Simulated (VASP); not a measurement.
# Be3CdS4 (P1) in VASP: relaxation of cell and atoms with PBE

Aim: the relaxation of cell and atoms of Be3CdS4 with PBE.

Program: VASP 6.6.1. These are calculated values, not measurements. Logs are shortened: lines on timing, memory, paths and dates and some standing lists are left out, and cuts for length are marked.

## (1) The cell of the first run

The typed cell holds 8 atoms: a = 5.150 Å, b = 5.090 Å, c = 6.280 Å, α = 115.97°, β = 114.21°, γ = 90.37°.

## (2) Relaxation of cell and atoms, PBE

File INCAR:

```
SYSTEM = Be3CdS4
PREC = Accurate ; ENCUT = 600
EDIFF = 1E-7 ; ISMEAR = 0
SIGMA = 0.1 ; LREAL = .False.
LASPH = .True. ; NELM = 60
ALGO = Normal ; ISIF = 3
LWAVE = .False. ; LCHARG = .False.
GGA = PE ; IBRION = 2
NSW = 80 ; EDIFFG = -0.025
```

File KPOINTS:

```
regular mesh
0
Gamma
  4 4 4
  0 0 0
```

File POSCAR:

```
Be3CdS4
1.0
    5.1499435789     -0.0166779993     -0.0087217378
   -0.0166779993      5.0889687620     -0.1127510975
   -2.5751817778     -2.6466632387      5.0792036241
Be Cd S
3 1 4
Direct
    0.7264704492      0.2499536719      0.4754170517
    0.2512946715      0.7593209469      0.4955976062
    0.4969173325      0.5021134833      0.0061583316
   -0.0110582577      0.0000159050      0.0093412453
    0.5897490960      0.5728203612      0.7454812131
    0.1401004924      0.1502749368      0.7172657087
    0.4235299525      0.8449418348      0.2778578627
    0.8829962636      0.4205588601      0.2728809806
```

Potentials or basis: VASP PAW PBE potentials, release 64 (Be, Cd, S).

Run with:

```bash
cat potpaw_PBE.64/Be/POTCAR potpaw_PBE.64/Cd/POTCAR potpaw_PBE.64/S/POTCAR > POTCAR
mpirun -np 1 vasp_std > vasp.out
```

OUTCAR:

```text
SYSTEM = Be3CdS4
   PREC = Accurate
   ENCUT = 600
   EDIFF = 1E-7
   ISMEAR = 0
   LREAL = .False.
   LASPH = .True.
   NELM = 60
   ISIF = 3
   GGA = PE
   IBRION = 2
   NSW = 80
   EDIFFG = -0.025

 ion  position               nearest neighbor table
   1  0.726  0.250  0.475-   7 2.09   5 2.15   8 2.20   6 2.27
   2  0.251  0.759  0.496-   8 2.05   7 2.09   6 2.11   5 2.34
   3  0.497  0.502  0.006-   7 2.01   5 2.05   6 2.06   8 2.20
   4  0.989  0.000  0.009-   8 2.30   5 2.39   7 2.56   6 2.64
   5  0.590  0.573  0.745-   3 2.05   1 2.15   2 2.34   4 2.39
   6  0.140  0.150  0.717-   3 2.06   2 2.11   1 2.27   4 2.64
   7  0.424  0.845  0.278-   3 2.01   1 2.09   2 2.09   4 2.56
   8  0.883  0.421  0.273-   2 2.05   3 2.20   1 2.20   4 2.30

  LATTYP: Found a triclinic cell.
 ALAT       =     6.2797051637
 B/A-ratio  =     0.9731859724
 C/A-ratio  =     1.5412875313
 COS(alpha) =     0.0015574259
 COS(beta)  =     0.6609227457
 COS(gamma) =     0.6627922638

  Lattice vectors:

 A1 = (   2.5751817778,   2.6466632387,  -5.0792036241)
 A2 = (   2.5918597771,  -2.4423055233,  -4.9664525266)
 A3 = (  -2.5914398004,   7.7523100000,  -5.1832329838)

Analysis of symmetry for initial positions (statically):
=====================================================================
 Subroutine PRICEL returns:
 Original cell was already a primitive cell.

 Routine SETGRP: Setting up the symmetry group for a
 triclinic supercell.

 Subroutine GETGRP returns: Found  1 space group operations
 (whereof  1 operations were pure point group operations)
 out of a pool of  2 trial point group operations.

The static configuration has the point symmetry C_1 .

Analysis of symmetry for dynamics (positions and initial velocities):
=====================================================================
 Subroutine PRICEL returns:
 Original cell was already a primitive cell.

 Routine SETGRP: Setting up the symmetry group for a
 triclinic supercell.

 Subroutine GETGRP returns: Found  1 space group operations
 (whereof  1 operations were pure point group operations)
 out of a pool of  2 trial point group operations.

The dynamic configuration has the point symmetry C_1 .

 Subroutine INISYM returns: Found  1 space group operations
 (whereof  1 operations are pure point group operations),
 and found     1 'primitive' translations

----------------------------------------------------------------------------------------

                                     Primitive cell
[... 119 lines left out ...]
   EFERMI_NEDOS =   21; number of points for ismear=-14 and -15
   IALGO  =     38    algorithm
   IMIX   =      4    mixing-type and parameters
     AMIX     =   0.40;   BMIX     =  1.00
     AMIX_MAG =   1.60;   BMIX_MAG =  1.00
  volume/ion in A,a.u.               =      16.43       110.89
  Fermi-wavevector in a.u.,A,eV,Ry     =   1.119170  2.114925 17.041866  1.252542
  Thomas-Fermi vector in A             =   2.255807
   LORBIT       =      0    0 simple, 1 ext, 2 COOP (PROOUT), +10 PAW based schemes
   GGA     = PE    functional components
   LHFCALC =     F    Hartree Fock is set to
   AEXX    =    0.0000 exact exchange contribution
   IVDW    =     0    specifies the selected vdW correction
   LEPSILON=     F    determine dielectric tensor
   LRPA    =     F    only Hartree local field effects (RPA)
 conjugate gradient relaxation of ions
 non-spin polarized calculation
 Gauss-broadening in eV      SIGMA  =   0.10
  energy-cutoff  :      600.00
  volume of cell :      131.46
 maximum number of plane-waves:      4408
 NGX is ok and might be reduce to    42

--------------------------------------- Ionic step        1  -------------------------------------------

 number of electron      42.0000001 magnetization

 Free energy of the ion-electron system (eV)
  ---------------------------------------------------
  ext. energy  EPLUGINS =         0.00000000
  ---------------------------------------------------
  free energy    TOTEN  =       -34.95842948 eV

  energy without entropy =      -34.95842948  energy(sigma->0) =      -34.95842948

------------------------ aborting loop because EDIFF is reached ----------------------------------------

  FORCE on cell =-STRESS in cart. coord.  units (eV):
  Direction    XX          YY          ZZ          XY          YZ          ZX
  --------------------------------------------------------------------------------------
  -------------------------------------------------------------------------------------
  Total        2.7463062      4.0479849      3.2219235      0.1242483      5.0157847     -0.3721838
  in kB       33.4714182     49.3360131     39.2681448      1.5143134     61.1313585     -4.5360999
  external PRESSURE =      40.6918587 kB  Pullay stress =       0.0000000 kB
[... 107 lines left out ...]
  FREE ENERGIE OF THE ION-ELECTRON SYSTEM (eV)
  ---------------------------------------------------
  free  energy   TOTEN  =       -35.4706606490 eV

  energy  without entropy=      -35.4706606490  energy(sigma->0) =      -35.47066065

 E-fermi :   3.7329     XC(G=0):  -9.6140

 val. band max:        3.2959120340   @ k =   0.0000   0.0000   0.0000
 cond. band min:       6.4728389208   @ k =   0.0000   0.0000   0.0000
 fundamental gap:      3.1769268868
 Fermi energy:         3.7328792117

 k-point     1 :       0.0000    0.0000    0.0000
  band No.  band energies     occupation
      1     -10.0536      2.00000
      2      -8.4139      2.00000
      3      -8.3595      2.00000
      4      -8.3510      2.00000
      5      -4.0949      2.00000
      6      -4.0880      2.00000
[... 685 lines left out ...]
     25       8.1976      0.00000
     26       9.1881      0.00000

 [... further k-points ...]

[... ionic steps 4 to 12 ...]

--------------------------------------- Ionic step       13  -------------------------------------------

 number of electron      42.0000005 magnetization

------------------------ aborting loop because EDIFF is reached ----------------------------------------
[... 79 lines left out ...]
--------------------------------------- Ionic step       15  -------------------------------------------

 number of electron      42.0000005 magnetization

 Free energy of the ion-electron system (eV)
  ---------------------------------------------------
  ext. energy  EPLUGINS =         0.00000000
  ---------------------------------------------------
  free energy    TOTEN  =       -35.60435965 eV

  energy without entropy =      -35.60435965  energy(sigma->0) =      -35.60435965

 E-fermi :   3.6633     XC(G=0):  -9.5822

 val. band max:        3.2136476647   @ k =   0.0000   0.0000   0.0000
 cond. band min:       6.4196842460   @ k =   0.0000   0.0000   0.0000
 fundamental gap:      3.2060365813
 Fermi energy:         3.6632588944

 k-point     1 :       0.0000    0.0000    0.0000
  band No.  band energies     occupation
      1     -10.0762      2.00000
      2      -8.4509      2.00000
      3      -8.4077      2.00000
      4      -8.4063      2.00000
      5      -4.1405      2.00000
      6      -4.1396      2.00000
[... 722 lines left out ...]
  FREE ENERGIE OF THE ION-ELECTRON SYSTEM (eV)
  ---------------------------------------------------
  free  energy   TOTEN  =       -35.6043596501 eV

  energy  without entropy=      -35.6043596501  energy(sigma->0) =      -35.60435965

 reached required accuracy - stopping structural energy minimisation
```

Wall time 27 min (1 thread of Intel Xeon 8259CL, shared host); peak memory 0.39 GiB.

What came out:

```yaml
Free_energy: -35.6044 eV
Relaxed_volume: 16.92 Å³/atom
Relaxed_cell: a = 5.170 Å, b = 5.169 Å, c = 6.245 Å, α = 114.42°, β = 114.42°, γ = 90.00°
Space_group_after_relaxing_to_0.1_Å: I-42m (No. 121)
Energy_gained_by_relaxing: 80.7 meV/atom
Ionic_steps: 15
Pressure_after_relaxing: 0.0 GPa
Largest_force_after_relaxing: 0.025 eV/Å
Band_gap_on_the_k_mesh: 3.21 eV
```

Forces in eV/Å, atoms in the order of the input:
```
Be   0.000 -0.004 -0.006
Be   0.012 -0.008  0.008
Be   0.004  0.003  0.007
Cd  -0.005  0.024  0.004
S   -0.006  0.003  0.014
S   -0.004 -0.001 -0.010
S    0.003 -0.013 -0.015
S   -0.004 -0.004 -0.003
```

The path:
```tsv
step	energy change (eV)	largest force (eV/Å)	pressure (GPa)	volume (Å³)
1	0.0000	2.2506	4.07	131.46
2	-0.5084	0.7216	-2.28	139.43
3	-0.5122	0.7951	-1.87	138.66
4	-0.6048	0.3594	-0.17	135.62
5	-0.6132	0.2736	0.60	134.42
6	-0.6336	0.1867	0.14	135.16
7	-0.6350	0.1923	-0.01	135.41
8	-0.6405	0.1294	-0.10	135.56
9	-0.6428	0.0956	-0.20	135.73
10	-0.6451	0.0516	0.10	135.21
11	-0.6451	0.0436	0.16	135.12
12	-0.6456	0.0293	-0.05	135.46
13	-0.6456	0.0293	-0.06	135.48
14	-0.6459	0.0252	-0.02	135.41
15	-0.6459	0.0246	0.00	135.38
```

Final structure:
```
Be Cd S
1.0
     5.16993   -0.00039    0.00113
     0.00028    5.16891    0.00102
    -2.58348   -2.58293    5.06500
Be Cd S
3 1 4
Direct
  0.75043 0.25068 0.50032
  0.24938 0.75050 0.49966
  0.49990 0.49989 0.99994
  0.99985 0.99839 0.99987
  0.57984 0.58017 0.72321
  0.14335 0.14364 0.72438
  0.42027 0.85727 0.27677
  0.85698 0.41948 0.27585
```

Levels at points of the mesh, in eV from the valence-band top:
```tsv
k point	band 17	band 18	band 19	band 20	band 21	band 22	band 23	band 24	band 25	band 26
(0.00, 0.00, 0.00)	-2.30	-2.29	-0.38	0.00	0.00	3.21	3.45	4.39	5.67	5.67
(0.50, 0.00, 0.00)	-2.36	-2.01	-1.18	-0.92	-0.81	4.69	5.17	5.46	5.51	5.77
(0.00, 0.50, 0.00)	-2.37	-2.01	-1.18	-0.92	-0.81	4.70	5.16	5.47	5.50	5.77
(0.50, 0.50, 0.00)	-1.48	-1.16	-0.99	-0.47	-0.41	3.93	4.41	4.96	5.88	6.06
(0.00, 0.00, 0.50)	-2.18	-2.18	-1.61	-0.71	-0.71	3.39	3.39	3.58	4.30	5.13
(0.50, 0.00, 0.50)	-2.37	-2.00	-1.18	-0.92	-0.82	4.71	5.16	5.47	5.49	5.77
(0.00, 0.50, 0.50)	-2.37	-2.00	-1.18	-0.92	-0.82	4.70	5.16	5.47	5.50	5.77
(0.50, 0.50, 0.50)	-1.48	-1.16	-0.98	-0.47	-0.41	3.92	4.41	4.96	5.88	6.05
```
